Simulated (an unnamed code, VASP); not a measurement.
**AgBr in VASP and in the unnamed code**

```xyz
2
Lattice="0.0000 2.8861 2.8861 2.8861 0.0000 2.8861 2.8861 2.8861 0.0000" Properties=species:S:1:pos:R:3 pbc="T T T"
Ag    2.8861    2.8861    2.8861
Br    0.0000    0.0000    0.0000
```

Alike in both runs: task single point; functional PBE; k mesh 7 × 7 × 7; occupations fermi-dirac, width 0.03 eV; no spin polarisation.

```csv
,VASP,unnamed code
version,VASP 6.6.1,unnamed code
potentials or method,"VASP PAW PBE potentials, release 64 (Ag, Br), cutoff 500 eV","all-electron LAPW, scalar-relativistic"
```

|  | VASP | unnamed code | unnamed code less VASP |
| --- | --- | --- | --- |
| pressure (GPa) | 1.5 | 1.5 | +0.04 |

The unnamed code ran all-electron here, and VASP with PAW potentials.

How long it took:

- unnamed code: 11 s of wall time on 1 thread of an Intel Xeon 6975P-C (Granite Rapids), started by `dft run input.yaml --threads 1 --pin off --max-ram 3072MiB --backend cpu --events-out ev --progress --plain --runs-dir out`.

Each time is that of a single run on a host shared with other jobs, which can slow it. A time includes anything else that the run computed. The unnamed code was a development build. These times show the scale of the cost.
